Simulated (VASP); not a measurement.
A run of VASP 6.6.1 is set up as follows.

Contents of INCAR:

```
SYSTEM = GaN
ALGO = Normal ; DIPOL = 0.5 0.5 0.500
EDIFF = 1E-6 ; ENCUT = 520
GGA_COMPAT = .False. ; IDIPOL = 3
ISIF = 2 ; ISMEAR = 0
LASPH = .True. ; LCHARG = .False.
LDIPOL = .True. ; LREAL = .False.
LWAVE = .False. ; NBANDS = 16
NELM = 120 ; NELMDL = -8
PREC = Accurate ; SIGMA = 0.02
```

File KPOINTS:

```
k-points
0
Gamma
  12 12 1
  0 0 0
```

POSCAR

```
GaN
1.0
    3.2210000000      0.0000000000      0.0000000000
   -1.6105000000      2.7894678256      0.0000000000
    0.0000000000      0.0000000000     28.0000000000
Ga N
1 1
Direct
    0.3333333333      0.6666666667      0.5178571429
    0.6666666667      0.3333333333      0.4821428571
```

Potentials or basis: VASP PAW LDA potentials, release 64 (Ga_d, N).

The run is started by

```sh
$ cat potpaw_LDA.64/Ga_d/POTCAR potpaw_LDA.64/N/POTCAR > POTCAR
$ mpirun -np 1 vasp_std > vasp.out
```

(1) Estimate the largest force.

(2) Predict the band gap on the k mesh.

Results:

(1) 5.465 eV/Å.

(2) zero (filled and empty bands touch).

Time and hardware: the LDA single point behind this (2 atoms in its input) took 1.9 min (wall time) on one MPI rank of Intel Xeon 8481C. The host was shared with other jobs, which can slow a run.
